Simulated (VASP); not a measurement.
# Cr (P6_3/mmc) in VASP: a series of runs, part 2 of 2

VASP 6.6.1. The steps go on from the part before.

## 3. Single point, PBE, collinear spin, ferromagnetic start

This run uses another cell than the first one, of 14.07 Å³/atom.

INCAR reads:

```
SYSTEM = Cr
  PREC = Accurate
  ENCUT = 530
  EDIFF = 1E-6
  ISMEAR = 0
  SIGMA = 0.02
  LREAL = .FALSE.
  LASPH = .TRUE.
  NELM = 300
  ALGO = All
  ISIF = 2
  LWAVE = .FALSE.
  LCHARG = .FALSE.
  ISPIN = 2
  MAGMOM = 3 3
  LORBIT = 11
  LMAXMIX = 4
  GGA = PE
  NBANDS = 23
  GGA_COMPAT = .FALSE.
  ISEARCH = 1
  KPAR = 4
```

KPOINTS reads:

```
Automatic mesh
0
G
  11 11 6
  0 0 0
```

POSCAR reads:

```
Cr
1.0
    2.7140000000      0.0000000000      0.0000000000
   -1.3570000000      2.3503929459      0.0000000000
    0.0000000000      0.0000000000      4.4100000000
Cr
2
Direct
    0.6666666667      0.3333333333      0.7500000000
    0.3333333333      0.6666666667      0.2500000000
```

Potentials or basis: VASP PAW PBE potentials, release 64 (Cr_pv).

Command:

```
$ cat potpaw_PBE.64/Cr_pv/POTCAR > POTCAR
$ mpirun -np 4 vasp_std > vasp.out
```

OUTCAR:

```text
SYSTEM = Cr
   PREC = Accurate
   ENCUT = 530
   EDIFF = 1E-6
   ISMEAR = 0
   LREAL = .FALSE.
   LASPH = .TRUE.
   NELM = 300
   ISIF = 2
   ISPIN = 2
   LORBIT = 11
   GGA = PE

 ion  position               nearest neighbor table
   1  0.667  0.333  0.750-   2 2.71   2 2.71   2 2.71   2 2.71   2 2.71   2 2.71
   2  0.333  0.667  0.250-   1 2.71   1 2.71   1 2.71   1 2.71   1 2.71   1 2.71

  LATTYP: Found a hexagonal cell.
 ALAT       =     2.7140000000
 C/A-ratio  =     1.6249078850

  Lattice vectors:

 A1 = (   2.7140000000,   0.0000000000,   0.0000000000)
 A2 = (  -1.3570000000,   2.3503929459,   0.0000000000)
 A3 = (   0.0000000000,   0.0000000000,   4.4100000000)

[... 1466 lines left out ...]
  energy-cutoff  :      530.00
  volume of cell :       28.13
      direct lattice vectors                 reciprocal lattice vectors
     2.714000000  0.000000000  0.000000000     0.368459838  0.212730387  0.000000000
    -1.357000000  2.350392946  0.000000000     0.000000000  0.425460773  0.000000000
     0.000000000  0.000000000  4.410000000     0.000000000  0.000000000  0.226757370

 POSITION                                       TOTAL-FORCE (eV/Angst)
 -----------------------------------------------------------------------------------
      1.35700      0.78346      3.30750         0.000000     -0.000000      0.000000
     -0.00000      1.56693      1.10250        -0.000000      0.000000      0.000000
 -----------------------------------------------------------------------------------
    total drift:                               -0.000000      0.000000     -0.000000

  FREE ENERGIE OF THE ION-ELECTRON SYSTEM (eV)
  ---------------------------------------------------
  free  energy   TOTEN  =       -17.7069353288 eV

  energy  without entropy=      -17.7063024075  energy(sigma->0) =      -17.70661887

 total charge

# of ion       s       p       d       tot
------------------------------------------
    1        0.382   6.278   4.056  10.716
    2        0.382   6.278   4.056  10.716
--------------------------------------------------
tot          0.764  12.556   8.112  21.433

 magnetization (x)

# of ion       s       p       d       tot
------------------------------------------
    1        0.002   0.023   0.787   0.812
    2        0.002   0.023   0.787   0.812
--------------------------------------------------
tot          0.005   0.045   1.574   1.624
```

OSZICAR:

```text
N       E                     dE             d eps       ncg     rms           ort
DAV:   1     0.245954852347E+03    0.24595E+03   -0.15047E+04  1472   0.144E+03
[... 57 lines left out ...]
CGA:  59    -0.177068828505E+02   -0.14803E-03   -0.14775E-03  1472   0.930E-04   0.613E-05
CGA:  60    -0.177069173022E+02   -0.34452E-04   -0.34585E-04  1472   0.374E-04  -0.585E-06
CGA:  61    -0.177069329115E+02   -0.15609E-04   -0.14260E-04  1472   0.372E-05   0.561E-05
 trl  62    -0.177069348623E+02   -0.19508E-05   -0.21010E-05  1472   0.428E-05   0.948E-06
CGA:  63    -0.177069348938E+02   -0.19823E-05   -0.21010E-05  1472   0.167E-05  -0.356E-06
CGA:  64    -0.177069353288E+02   -0.43499E-06   -0.44815E-06  1472   0.543E-06  -0.130E-06
   1 F= -.17706935E+02 E0= -.17706619E+02  d E =-.632921E-03  mag=     1.7480
```

stdout:

```text
POSCAR found type information on POSCAR Cr
 POSCAR found :  1 types and       2 ions
 scaLAPACK will be used
 LDA part: xc-table for (Slater+PW92), standard interpolation
 POSCAR, INCAR and KPOINTS ok, starting setup
 FFT: planning ... GRIDC
[... 90 lines left out ...]
  energies along line   0.12081E-06  -0.12081E-06   0.37081E-02  -0.12596E-04  -0.93863E-04  -0.89819E-04
 gam= 0.850 g(H,U,f)=  0.854E-03 0.595E-03 0.357E-04 ort(H,U,f) = 0.104E-02-0.909E-03-0.117E-03
 gam= 0.850 trial= 0.624  step=  0.0847 mean=  0.6245
  continued last = 0.185  step=  0.0955 harm=  0.0944 4th-ord=  0.0955
  continued last = 0.082  step=  0.0959 harm=  0.0984 4th-ord=  0.0959
  continued last = 0.123  step=  0.0955 harm=  0.0958 4th-ord=  0.0962 spline=  0.0955
  steps along line     -0.62448E-04   0.62448E-04   0.62448E+00   0.18503E+00   0.82236E-01   0.12335E+00
  energies along l
```

Wall time 59 s (4 MPI ranks of Intel Xeon 6975P-C (Granite Rapids), shared host); peak memory 0.25 GiB.

Results:

```yaml
Free_energy: -17.7069 eV
Pressure: -25.7 GPa
Net_moment: 1.75 μB per cell
Site_moments: Cr +0.81 μB
Valence_electrons_inside_the_program's_atomic_spheres: Cr 10.72
```

Caveat: the cell stands under tension; an empty level that is flat over the whole mesh can mark a ghost state of the potentials, or a narrow d or f band.

## 4. Single point, PBE, collinear spin, ferromagnetic start

This run uses another cell than the first one, of 14.07 Å³/atom.

INCAR reads:

```
SYSTEM = Cr
PREC = Accurate
ENCUT = 530
EDIFF = 1E-6
ISMEAR = 0
SIGMA = 0.015
LREAL = .False.
LASPH = .True.
NELM = 300
ALGO = All
ISIF = 2
LWAVE = .False.
LCHARG = .False.
ISPIN = 2
MAGMOM = 3 3
LORBIT = 11
LMAXMIX = 4
GGA = PE
NBANDS = 23
GGA_COMPAT = .False.
ISEARCH = 1
KPAR = 4
```

KPOINTS reads:

```
Automatic mesh
0
Gamma
  11 11 6
  0 0 0
```

POSCAR is that of step 3.

Command:

```
$ cat potpaw_PBE.64/Cr_pv/POTCAR > POTCAR
$ mpirun -np 4 vasp_std > vasp.out
```

It took 1.8 min on 4 MPI ranks of AMD EPYC 7R43 (Zen 3), shared host; peak memory 0.22 GiB.

The run converged. Its results:

| Quantity | Value |
| --- | --- |
| Free energy | -17.7068 eV |
| Pressure | -25.7 GPa |
| Net moment | 1.75 μB per cell |
| Site moments | Cr +0.81 μB |
| Valence electrons inside the program's atomic spheres | Cr 10.72 |

Stress tensor (GPa, compression positive):
```
-27.00   0.00   0.00
  0.00 -27.00   0.00
  0.00   0.00 -22.99
```

Levels at points of the mesh, in eV from the Fermi level:
Spin up:
| k point | band 11 | band 12 | band 13 | band 14 | band 15 | band 16 |
| --- | --- | --- | --- | --- | --- | --- |
| (0.00, 0.00, 0.00) | -0.63 | -0.32 | -0.32 | 0.14 | 0.14 | 0.40 |
| (0.00, 0.00, 0.50) | -0.74 | -0.74 | -0.74 | -0.74 | 1.03 | 1.03 |
Spin down:
```csv
k point,band 9,band 10,band 11,band 12,band 13,band 14
"(0.00, 0.00, 0.00)",-0.01,0.07,0.07,0.45,0.45,0.65
"(0.00, 0.00, 0.50)",-0.58,-0.58,0.01,0.01,0.01,0.01
```

Caveat: the cell stands under tension; an empty level that is flat over the whole mesh can mark a ghost state of the potentials, or a narrow d or f band.

## 5. Single point, PBEsol, collinear spin, antiferromagnetic start

This run uses another cell than the first one, of 14.07 Å³/atom.

INCAR reads:

```
  PREC = Accurate
  ENCUT = 530
  EDIFF = 1E-6
  ISMEAR = -1
  SIGMA = 0.05
  LREAL = F
  LASPH = T
  NELM = 300
  ALGO = All
  ISIF = 2
  LWAVE = F
  LCHARG = F
  ISPIN = 2
  MAGMOM = 3 -3
  LORBIT = 11
  LMAXMIX = 4
  GGA = PS
  NBANDS = 23
  GGA_COMPAT = F
  ISEARCH = 1
  KPAR = 4
```

KPOINTS reads:

```
Automatic mesh
0
Gamma
  11 11 6
```

POSCAR is that of step 4.

Potentials or basis: VASP PAW PBE potentials, release 64 (Cr_pv).

Command:

```
$ cat potpaw_PBE.64/Cr_pv/POTCAR > POTCAR
$ mpirun -np 4 vasp_std > vasp.out
```

OUTCAR:

```text
PREC = Accurate
   ENCUT = 530
   EDIFF = 1E-6
   ISMEAR = -1
   LREAL = F
   LASPH = T
   NELM = 300
   ISIF = 2
   ISPIN = 2
   LORBIT = 11
   GGA = PS

 ion  position               nearest neighbor table
   1  0.667  0.333  0.750-   2 2.71   2 2.71   2 2.71   2 2.71   2 2.71   2 2.71
   2  0.333  0.667  0.250-   1 2.71   1 2.71   1 2.71   1 2.71   1 2.71   1 2.71

  LATTYP: Found a hexagonal cell.
 ALAT       =     2.7140000000
 C/A-ratio  =     1.6249078850

  Lattice vectors:

 A1 = (   2.7140000000,   0.0000000000,   0.0000000000)
 A2 = (  -1.3570000000,   2.3503929459,   0.0000000000)
 A3 = (   0.0000000000,   0.0000000000,   4.4100000000)

Analysis of symmetry for initial positions (statically):
=====================================================================
 Subroutine PRICEL returns:
 Original cell was already a primitive cell.

 Routine SETGRP: Setting up the symmetry group for a
 hexagonal supercell.

 Subroutine GETGRP returns: Found 24 space group operations
 (whereof 12 operations were pure point group operations)
 out of a pool of 24 trial point group operations.

The static configuration has the point symmetry D_3d.
 The point group associated with its full space group is D_6h.

Analysis of symmetry for dynamics (positions and initial velocities):
=====================================================================
 Subroutine PRICEL returns:
 Original cell was already a primitive cell.

 Routine SETGRP: Setting up the symmetry group for a
 hexagonal supercell.

 Subroutine GETGRP returns: Found 24 space group operations
 (whereof 12 operations were pure point group operations)
 out of a pool of 24 trial point group operations.

The dynamic configuration has the point symmetry D_3d.
 The point group associated with its full space group is D_6h.

Analysis of structural, dynamic, and magnetic symmetry:
[... 154 lines left out ...]
  ---------------------------------------------------
  ext. energy  EPLUGINS =         0.00000000
  ---------------------------------------------------
  free energy    TOTEN  =       -18.89658328 eV

  energy without entropy =      -18.85040923  energy(sigma->0) =      -18.87349626

 E-fermi :   8.1123     XC(G=0): -12.6996

 val. band max:        8.1060403345   @ k =   0.0909   0.0909   0.5000
 cond. band min:       8.1117946656   @ k =   0.0909   0.0909   0.5000
 fundamental gap:      0.0057543311
 Fermi energy:         8.1123121791

 spin component 1

 k-point     1 :       0.0000    0.0000    0.0000
  band No.  band energies     occupation
      1     -34.8396      1.00000
      2     -34.4465      1.00000
      3     -34.4465      1.00000
      4     -34.3779      1.00000
      5     -34.3779      1.00000
      6     -34.3454      1.00000
[... 613 lines left out ...]
     22      21.2986      0.00000
     23      23.1780      0.00000

 [... further k-points ...]

 spin component 2

 k-point     1 :       0.0000    0.0000    0.0000
  band No.  band energies     occupation
      1     -34.8396      1.00000
      2     -34.4465      1.00000
      3     -34.4465      1.00000
      4     -34.3779      1.00000
      5     -34.3779      1.00000
      6     -34.3454      1.00000
[... 613 lines left out ...]
     22      21.2986      0.00000
     23      23.1780      0.00000

 [... further k-points ...]

------------------------ aborting loop because EDIFF is reached ----------------------------------------

  FORCE on cell =-STRESS in cart. coord.  units (eV):
  Direction    XX          YY          ZZ          XY          YZ          ZX
  --------------------------------------------------------------------------------------
  -------------------------------------------------------------------------------------
  Total       -6.5760584     -6.5760584     -4.8773403     -0.0000000      0.0000000      0.0000000
  in kB     -374.5306254   -374.5306254   -277.7824040     -0.0000000      0.0000000      0.0000000
  external PRESSURE =    -342.2812182 kB  Pullay stress =       0.0000000 kB

 VOLUME and BASIS-vectors are now :
 -----------------------------------------------------------------------------
  energy-cutoff  :      530.00
  volume of cell :       28.13
      direct lattice vectors                 reciprocal lattice vectors
     2.714000000  0.000000000  0.000000000     0.368459838  0.212730387  0.000000000
    -1.357000000  2.350392946  0.000000000     0.000000000  0.425460773  0.000000000
     0.000000000  0.000000000  4.410000000     0.000000000  0.000000000  0.226757370

 POSITION                                       TOTAL-FORCE (eV/Angst)
 -----------------------------------------------------------------------------------
      1.35700      0.78346      3.30750         0.000000     -0.000000      0.000000
     -0.00000      1.56693      1.10250        -0.000000      0.000000      0.000000
 -----------------------------------------------------------------------------------
    total drift:                               -0.000000      0.000000     -0.000000

  FREE ENERGIE OF THE ION-ELECTRON SYSTEM (eV)
  ---------------------------------------------------
  free  energy   TOTEN  =       -18.8965832844 eV

  energy  without entropy=      -18.8504101843  energy(sigma->0) =      -18.87349673

 total charge

# of ion       s       p       d       tot
------------------------------------------
    1        0.376   6.279   4.057  10.712
    2        0.376   6.279   4.057  10.712
--------------------------------------------------
tot          0.751  12.559   8.114  21.423

 magnetization (x)

# of ion       s       p       d       tot
------------------------------------------
    1        0.000   0.000   0.013   0.014
    2       -0.000  -0.000  -0.013  -0.014
--------------------------------------------------
tot          0.000   0.000   0.000   0.000
```

OSZICAR:

```text
N       E                     dE             d eps       ncg     rms           ort
DAV:   1     0.244257347625E+03    0.24426E+03   -0.15014E+04  1472   0.144E+03
DAV:   2    -0.134832567377E+02   -0.25774E+03   -0.24959E+03  1472   0.376E+02
DAV:   3    -0.213919121229E+02   -0.79087E+01   -0.78590E+01  1472   0.786E+01
[... 25 lines left out ...]
CGA:  29    -0.188898461158E+02   -0.71092E-03   -0.71905E-03  1472   0.100E-02  -0.105E-04
CGA:  30    -0.188908620425E+02   -0.10159E-02   -0.10020E-02  1472   0.258E-02   0.392E-04
CGA:  31    -0.188929882817E+02   -0.21262E-02   -0.23042E-02  1472   0.356E-02  -0.338E-03
[... 14 lines left out ...]
CGA:  46    -0.188965827546E+02   -0.10752E-05   -0.10859E-05  1472   0.101E-05   0.100E-06
CGA:  47    -0.188965832844E+02   -0.52984E-06   -0.52879E-06  1472   0.913E-06   0.500E-08
   1 F= -.18896583E+02 E0= -.18873497E+02  d E =-.461731E-01  mag=     0.0000
```

Run time: 96 s. Hardware: 4 MPI ranks of Intel Xeon Platinum 8488C (Sapphire Rapids), shared host; peak memory 0.25 GiB.

What came out:

* Free energy: -18.8966 eV
* Pressure: -34.2 GPa
* Band gap on the k mesh: zero (filled and empty bands overlap)
* Net moment: 0.00 μB per cell
* Valence electrons inside the program's atomic spheres: Cr 10.71

Stress tensor (GPa, compression positive):
```
-37.45   0.00   0.00
  0.00 -37.45   0.00
  0.00   0.00 -27.78
```

Levels at points of the mesh, in eV from the Fermi level:
Spin up:
```csv
k point,band 9,band 10,band 11,band 12,band 13,band 14,band 15,band 16
"(0.00, 0.00, 0.00)",-0.32,-0.30,-0.30,0.07,0.07,0.54,0.54,0.56
"(0.00, 0.00, 0.50)",-0.85,-0.84,-0.36,-0.36,-0.35,-0.35,1.43,1.43
```
Spin down:
| k point | band 9 | band 10 | band 11 | band 12 | band 13 | band 14 | band 15 | band 16 |
| --- | --- | --- | --- | --- | --- | --- | --- | --- |
| (0.00, 0.00, 0.00) | -0.32 | -0.30 | -0.30 | 0.07 | 0.07 | 0.54 | 0.54 | 0.56 |
| (0.00, 0.00, 0.50) | -0.85 | -0.84 | -0.36 | -0.36 | -0.35 | -0.35 | 1.43 | 1.43 |

Caveat: the stress differs along the axes, from -37 to -28 GPa; an empty level that is flat over the whole mesh can mark a ghost state of the potentials, or a narrow d or f band; the moments typed at the start vanished in this run; the PAW data sets were made with another functional, which shifts forces and pressure a little.

## 6. Single point, PBEsol-based global hybrid with 25 % exact exchange, collinear spin, ferromagnetic start

This run uses another cell than the first one, of 11.51 Å³/atom.

POSCAR reads:

```
Cr
1.0
    2.5351041199      0.0000000000      0.0000000000
   -1.2675520599      2.1954645691      0.0000000000
    0.0000000000      0.0000000000      4.1352877884
Cr
2
Direct
    0.6666666667      0.3333333333      0.7500000000
    0.3333333333      0.6666666667      0.2500000000
```

INCAR.step1 reads:

```
PREC = Accurate
ENCUT = 520
EDIFF = 1E-5
ISMEAR = -1
SIGMA = 0.05
LREAL = F
LASPH = T
NELM = 150
ALGO = Normal
ISIF = 2
LWAVE = T
ISPIN = 2
MAGMOM = 3 3
LORBIT = 11
LMAXMIX = 4
NBANDS = 23
GGA = PE
```

INCAR.step2 reads:

```
PREC = Accurate
ENCUT = 520
EDIFF = 1E-7
ISMEAR = -1
SIGMA = 0.05
LREAL = F
LASPH = T
NELM = 150
ALGO = Normal
ISIF = 2
LWAVE = F
LCHARG = T
ISPIN = 2
MAGMOM = 3 3
LORBIT = 11
LMAXMIX = 4
GGA = PS
LHFCALC = T
AEXX = 0.25
PRECFOCK = Normal
LELF = T
LVHAR = T
NBANDS = 23
ISTART = 1
```

KPOINTS reads:

```
Automatic mesh
0
Gamma
  6 6 3
```

Potentials or basis: VASP PAW PBE potentials, release 64 (Cr_pv).

Command:

```
$ cat potpaw_PBE.64/Cr_pv/POTCAR > POTCAR
$ cp INCAR.step1 INCAR
$ mpirun -np 1 vasp_std > vasp.out
$ cp INCAR.step2 INCAR
$ mpirun -np 1 vasp_std > vasp.out
```

Wall time 2.3 h (1 thread of Oxide Virtual Turin-like, shared host); peak memory 0.13 GiB.

Results (log left out):

* Free energy: -25.3172 eV
* Pressure: -11.5 GPa
* Net moment: 0.17 μB per cell
* Site moments: Cr +0.08 μB
* Valence electrons inside the program's atomic spheres: Cr 11.12

Stress tensor (GPa, compression positive):
```
-20.64   0.00   0.00
  0.00 -20.64   0.00
  0.00   0.00   6.83
```

Levels at points of the mesh, in eV from the Fermi level:
Spin up:
| k point | band 8 | band 9 | band 10 | band 11 | band 12 | band 13 | band 14 | band 15 | band 16 | band 17 |
| --- | --- | --- | --- | --- | --- | --- | --- | --- | --- | --- |
| (0.00, 0.00, 0.00) | -5.59 | -1.38 | -0.89 | -0.89 | 0.48 | 0.48 | 1.04 | 1.78 | 1.78 | 3.58 |
| (0.50, 0.00, 0.00) | -4.71 | -4.38 | -1.78 | -0.89 | -0.82 | -0.70 | 3.64 | 3.93 | 4.07 | 5.21 |
Spin down:
```tsv
k point	band 10	band 11	band 12	band 13	band 14	band 15
(0.00, 0.00, 0.00)	-0.77	-0.77	0.59	0.59	1.07	1.72
(0.50, 0.00, 0.00)	-1.59	-0.93	-0.87	0.71	3.77	4.03
```

Caveat: the k points lie up to 0.51 Å⁻¹ apart; the PAW data sets were made with another functional, which shifts forces and pressure a little.

## 7. Summary

| level | potentials or basis | cell | k mesh | cutoff (eV) | smearing | second try | grid for exact exchange (PRECFOCK) | share of exact exchange | gap on the mesh (eV) | pressure (GPa) | moment (μB) |
| --- | --- | --- | --- | --- | --- | --- | --- | --- | --- | --- | --- |
| LDA | VASP PAW LDA potentials, release 64 (Cr_pv) | a = 2.750, b = 2.750, c = 4.468 Å, angles 90.0, 90.0, 120.0°, 2 atoms | 11 × 11 × 6 | 520 | fermi-dirac 0.05 eV | - | - | - | none | -40.8 | 1.28 |
| PBE | VASP PAW PBE potentials, release 64 (Cr_pv) | a = 2.714, b = 2.714, c = 4.410 Å, angles 90.0, 90.0, 120.0°, 2 atoms | 11 × 11 × 6 | 530 | gaussian 0.02 eV | not_converged | - | - | none | -25.7 | 1.75 |
| PBE | VASP PAW PBE potentials, release 64 (Cr_pv) | a = 2.714, b = 2.714, c = 4.410 Å, angles 90.0, 90.0, 120.0°, 2 atoms | 11 × 11 × 6 | 530 | gaussian 0.015 eV | not_converged | - | - | none | -25.7 | 1.75 |
| PBEsol-based global hybrid with 25 % exact exchange | VASP PAW PBE potentials, release 64 (Cr_pv) | a = 2.535, b = 2.535, c = 4.135 Å, angles 90.0, 90.0, 120.0°, 2 atoms | 6 × 6 × 3 | 520 | fermi-dirac 0.05 eV | - | Normal | 0.25 | none | -11.5 | 0.17 |

Alike in all rows: task single point; spin collinear, ferromagnetic start.

Caveats: some runs use coarse meshes; an empty level that is flat over the whole mesh can mark a ghost state of the potentials, or a narrow d or f band (at least some runs); the cell stands under tension (at least some runs); the stress differs along the axes, from -43 to -37 GPa (at least some runs); the PAW data sets were made with another functional, which shifts forces and pressure a little (at least some runs).

Absolute energies hang on the potentials; compare differences alone.

The gap in the log of VASP goes by the Fermi energy; the results here count the filled bands.